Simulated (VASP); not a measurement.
# W (Im-3m) in VASP: single point with PBE

Aim: the single point of W with PBE.

All numbers are computed with VASP 6.6.1; they aren't measurements. Logs are shortened: lines on timing, memory, paths and dates and some standing lists are left out, and cuts for length are marked.

## (1) The cell of the first run

The structure is cubic, space group Im-3m (No. 229). The conventional cell has a = 3.184 Å, b = 3.184 Å, c = 3.184 Å, α = 90.00°, β = 90.00°, γ = 90.00°. W (site symmetry m-3m) has 14 W at 2.76 to 3.18 Å within 3.6 Å.

## (2) Single point, PBE

Contents of INCAR:

```
PREC     = Accurate       # precision mode
ENCUT    = 500            # plane-wave cutoff, eV
EDIFF    = 1E-6           # SCF threshold, eV
ISMEAR   = 0              # smearing method
SIGMA    = 0.1            # smearing width, eV
LREAL    = F              # projectors in reciprocal space
LASPH    = T              # aspherical terms in the spheres
NELM     = 120            # most SCF steps
ALGO     = Normal         # electronic algorithm
ISIF     = 2              # what is computed and relaxed
LWAVE    = F              # write WAVECAR
LCHARG   = T              # write CHGCAR
GGA      = PE             # functional
LELF     = T              # ELF
LVHAR    = T            
NBANDS   = 13             # bands
GGA_COMPAT= F
```

Contents of KPOINTS:

```
Automatic mesh
0
Gamma
  18 18 18
```

Contents of POSCAR:

```
W
1.0
   -1.5918580603      1.5918580603      1.5918580603
    1.5918580603     -1.5918580603      1.5918580603
    1.5918580603      1.5918580603     -1.5918580603
W
1
Direct
    0.0000000000      0.0000000000      0.0000000000
```

Potentials or basis: VASP PAW PBE potentials, release 64 (W_sv).

Launch:

```console
> cat potpaw_PBE.64/W_sv/POTCAR > POTCAR
> mpirun -np 1 vasp_std > vasp.out
```

OUTCAR:

```text
PREC = Accurate
   ENCUT = 500
   EDIFF = 1E-6
   ISMEAR = 0
   LREAL = F
   LASPH = T
   NELM = 120
   ISIF = 2
   GGA = PE

 ion  position               nearest neighbor table
   1  0.000  0.000  0.000-

  LATTYP: Found a body centered cubic cell.
 ALAT       =     3.1837161206

  Lattice vectors:

 A1 = (  -1.5918580603,   1.5918580603,   1.5918580603)
 A2 = (   1.5918580603,  -1.5918580603,   1.5918580603)
 A3 = (   1.5918580603,   1.5918580603,  -1.5918580603)

Analysis of symmetry for initial positions (statically):
=====================================================================
 Subroutine PRICEL returns:
 Original cell was already a primitive cell.

 Routine SETGRP: Setting up the symmetry group for a
 body centered cubic supercell.

 Subroutine GETGRP returns: Found 48 space group operations
 (whereof 48 operations were pure point group operations)
 out of a pool of 48 trial point group operations.

The static configuration has the point symmetry O_h .

Analysis of symmetry for dynamics (positions and initial velocities):
=====================================================================
 Subroutine PRICEL returns:
 Original cell was already a primitive cell.

 Routine SETGRP: Setting up the symmetry group for a
 body centered cubic supercell.

 Subroutine GETGRP returns: Found 48 space group operations
 (whereof 48 operations were pure point group operations)
 out of a pool of 48 trial point group operations.

The dynamic configuration has the point symmetry O_h .

 Subroutine INISYM returns: Found 48 space group operations
 (whereof 48 operations are pure point group operations),
 and found     1 'primitive' translations

----------------------------------------------------------------------------------------

                                     Primitive cell

  volume of cell :      16.1352

  direct lattice vectors                    reciprocal lattice vectors
    -1.591858060  1.591858060  1.591858060     0.000000000  0.314098356  0.314098356
     1.591858060 -1.591858060  1.591858060     0.314098356  0.000000000  0.314098356
     1.591858060  1.591858060 -1.591858060     0.314098356  0.314098356  0.000000000

  length of vectors
     2.757179039  2.757179039  2.757179039     0.444202155  0.444202155  0.444202155

  position of ions in fractional coordinates (direct lattice)
     0.000000000  0.000000000  0.000000000

  ion indices of the primitive-cell ions
   primitive index   ion index
                 1           1

----------------------------------------------------------------------------------------

 KPOINTS: Automatic mesh

Automatic generation of k-mesh.
 Grid dimensions read from file:
 generate k-points for:   18   18   18

 Generating k-lattice:

  Cartesian coordinates                     Fractional coordinates (reciprocal lattice)
     0.000000000  0.017449909  0.017449909     0.055555556  0.000000000  0.000000000
     0.017449909  0.000000000  0.017449909     0.000000000  0.055555556  0.000000000
     0.017449909  0.017449909  0.000000000     0.000000000  0.000000000  0.055555556

  Length of vectors
     0.024677898  0.024677898  0.024677898

  Shift w.r.t. Gamma in fractional coordinates (k-lattice)
     0.000000000  0.000000000  0.000000000

 Subroutine IBZKPT returns following result:
 ===========================================

 Found    195 irreducible k-points:

 Following reciprocal coordinates:
            Coordinates               Weight
  0.000000  0.000000  0.000000      1.000000
  0.055556  0.000000  0.000000     12.000000
  0.111111  0.000000  0.000000     12.000000
  0.166667  0.000000  0.000000     12.000000
  0.222222  0.000000  0.000000     12.000000
  0.277778  0.000000  0.000000     12.000000
[... 16 lines left out ...]
  0.333333  0.111111  0.000000     48.000000
  0.388889  0.111111 -0.000000     48.000000
 [... further k-points ...]
   k-points           NKPTS =    195   k-points in BZ     NKDIM =    195   number of bands    NBANDS=     13
   number of dos      NEDOS =    301   number of ions     NIONS =      1
   total plane-waves  NPLWV =   8000
   dimension x,y,z NGX =    20 NGY =   20 NGZ =   20
   dimension x,y,z NGXF=    40 NGYF=   40 NGZF=   40
   ions per type =               1
   NGX,Y,Z   is equivalent  to a cutoff of  12.06, 12.06, 12.06 a.u.
   NGXF,Y,Z  is equivalent  to a cutoff of  24.12, 24.12, 24.12 a.u.
 SYSTEM =  unknown system
   PREC   = accura    normal or accurate (medium, high low for compatibility)
   ISTART =      0    job   : 0-new  1-cont  2-samecut
   ICHARG =      2    charge: 1-file 2-atom 10-const
   ISPIN  =      1    spin polarized calculation?
   LNONCOLLINEAR =      F non collinear calculations
   LSORBIT =      F    spin-orbit coupling
   LASPH  =      T    aspherical Exc in radial PAW
   ENCUT  =  500.0 eV  36.75 Ry    6.06 a.u.   5.03  5.03  5.03*2*pi/ulx,y,z
   NELM   =    120;   NELMIN=  2; NELMDL= -5     # of ELM steps
   EDIFF  = 0.1E-05   stopping-criterion for ELM
   LREAL  =      F    real-space projection
   EDIFFG = 0.1E-04   stopping-criterion for IOM
   NSW    =      0    number of steps for IOM
   IBRION =     -1    ionic relax: 0-MD 1-quasi-New 2-CG
   NFREE  =      0    steps in history (QN), initial steepest desc. (CG)
   ISIF   =      2    stress and relaxation
   ISYM   =      2    0-nonsym 1-usesym 2-fastsym
   POTIM  = 0.5000    time-step for ionic-motion
   TEBEG  =    0.0;   TEEND  =   0.0 temperature during run
   PSTRESS=    0.0 pullay stress
   NELECT =      14.0000    total number of electrons
   NUPDOWN=      -1.0000    fix difference up-down
   EMIN   =  10.00;   EMAX   =-10.00  energy-range for DOS
   EFERMI =   0.00;   METHOD = LEGACY
   ISMEAR =     0;   SIGMA  =   0.10  broadening in eV -4-tet -1-fermi 0-gaus
   EFERMI_NEDOS =   21; number of points for ismear=-14 and -15
   IALGO  =     38    algorithm
   IMIX   =      4    mixing-type and parameters
     AMIX     =   0.40;   BMIX     =  1.00
     AMIX_MAG =   1.60;   BMIX_MAG =  1.00
  volume/ion in A,a.u.               =      16.14       108.89
  Fermi-wavevector in a.u.,A,eV,Ry     =   1.561444  2.950702 33.172479  2.438108
  Thomas-Fermi vector in A             =   2.664509
   LORBIT       =      0    0 simple, 1 ext, 2 COOP (PROOUT), +10 PAW based schemes
   GGA     = PE    functional components
   LHFCALC =     F    Hartree Fock is set to
   AEXX    =    0.0000 exact exchange contribution
   IVDW    =     0    specifies the selected vdW correction
   LEPSILON=     F    determine dielectric tensor
   LRPA    =     F    only Hartree local field effects (RPA)
 non-spin polarized calculation
 Gauss-broadening in eV      SIGMA  =   0.10
  energy-cutoff  :      500.00
  volume of cell :       16.14
 maximum number of plane-waves:       420
   NGX =  9   NGY =  9   NGZ =  9

 number of electron      14.0000000 magnetization

 Free energy of the ion-electron system (eV)
  ---------------------------------------------------
  ext. energy  EPLUGINS =         0.00000000
  ---------------------------------------------------
  free energy    TOTEN  =       -12.95107999 eV

  energy without entropy =      -12.94750700  energy(sigma->0) =      -12.94929350

 E-fermi :  11.1874     XC(G=0): -13.5400

 val. band max:       11.1832962126   @ k =  -0.2778   0.3333   0.2222
 cond. band min:      11.1995624312   @ k =   0.5000   0.5000   0.2222
 fundamental gap:      0.0162662186
 Fermi energy:        11.1874328648

 k-point     1 :       0.0000    0.0000    0.0000
  band No.  band energies     occupation
      1     -63.0132      2.00000
      2     -26.6011      2.00000
      3     -26.6011      2.00000
      4     -26.6011      2.00000
      5       1.6497      2.00000
      6       9.9916      2.00000
      7       9.9916      2.00000
      8       9.9916      2.00000
      9      13.4104      0.00000
     10      13.4104      0.00000
     11      25.6647      0.00000
     12      25.6647      0.00000
     13      25.6647      0.00000

 k-point     2 :       0.0556    0.0000    0.0000
  band No.  band energies     occupation
      1     -63.0096      2.00000
      2     -26.6407      2.00000
      3     -26.6135      2.00000
      4     -26.6013      2.00000
      5       1.7964      2.00000
      6       9.9023      2.00000
      7       9.9718      2.00000
      8      10.1325      2.00000
      9      13.2668      0.00000
     10      13.4113      0.00000
     11      25.7901      0.00000
     12      25.9146      0.00000
     13      26.0227      0.00000

 k-point     3 :       0.1111    0.0000    0.0000
  band No.  band energies     occupation
      1     -62.9989      2.00000
      2     -26.7534      2.00000
      3     -26.6490      2.00000
      4     -26.6018      2.00000
      5       2.2207      2.00000
      6       9.6556      2.00000
      7       9.8859      2.00000
      8      10.5511      2.00000
      9      12.9584      0.00000
     10      13.4209      0.00000
     11      26.1032      0.00000
     12      26.6414      0.00000
     13      26.9346      0.00000
[... 305 lines left out ...]
 k-point    23 :       0.3333    0.1111    0.0000
  band No.  band energies     occupation
      1     -62.8995      2.00000
      2     -27.6572      2.00000
      3     -26.9885      2.00000
      4     -26.6597      2.00000
      5       5.4474      2.00000
      6       7.9935      2.00000
      7       9.8630      2.00000
      8      13.0950      0.00000
      9      14.2491      0.00000
     10      16.4439      0.00000
     11      22.9930      0.00000
     12      24.4132      0.00000
     13      28.7473      0.00000

 k-point    24 :       0.3889    0.1111   -0.0000
  band No.  band energies     occupation
      1     -62.8892      2.00000
      2     -27.7406      2.00000
      3     -27.0299      2.00000
      4     -26.6610      2.00000
      5       5.4550      2.00000
      6       7.8546      2.00000
      7      10.5750      2.00000
      8      13.1764      0.00000
      9      14.4706      0.00000
     10      17.4635      0.00000
     11      21.8627      0.00000
     12      23.6646      0.00000
     13      27.7455      0.00000

 [... further k-points ...]

------------------------ aborting loop because EDIFF is reached ----------------------------------------

  FORCE on cell =-STRESS in cart. coord.  units (eV):
  Direction    XX          YY          ZZ          XY          YZ          ZX
  --------------------------------------------------------------------------------------
  -------------------------------------------------------------------------------------
  Total        0.0433485      0.0433485      0.0433485      0.0000000      0.0000000      0.0000000
  in kB        4.3043873      4.3043873      4.3043873      0.0000000      0.0000000      0.0000000
  external PRESSURE =       4.3043873 kB  Pullay stress =       0.0000000 kB

 VOLUME and BASIS-vectors are now :
 -----------------------------------------------------------------------------
  energy-cutoff  :      500.00
  volume of cell :       16.14
      direct lattice vectors                 reciprocal lattice vectors
    -1.591858060  1.591858060  1.591858060     0.000000000  0.314098356  0.314098356
     1.591858060 -1.591858060  1.591858060     0.314098356  0.000000000  0.314098356
     1.591858060  1.591858060 -1.591858060     0.314098356  0.314098356  0.000000000

 POSITION                                       TOTAL-FORCE (eV/Angst)
 -----------------------------------------------------------------------------------
      0.00000      0.00000      0.00000         0.000000     -0.000000      0.000000
 -----------------------------------------------------------------------------------
    total drift:                                0.000000      0.000000      0.000000

  FREE ENERGIE OF THE ION-ELECTRON SYSTEM (eV)
  ---------------------------------------------------
  free  energy   TOTEN  =       -12.9510799903 eV

  energy  without entropy=      -12.9475070007  energy(sigma->0) =      -12.94929350
```

It took 22 s on 1 thread of Intel Xeon (Emerald Rapids), shared host; peak memory 0.15 GiB.

Results:

| Item | Value |
| --- | --- |
| Free energy | -12.9511 eV |
| Pressure | 0.4 GPa |
| Band gap on the k mesh | zero (bands 7 and 8 overlap by 6.24 eV) |

Caveat: spin-orbit coupling is left out, which moves the levels of the heavy elements.
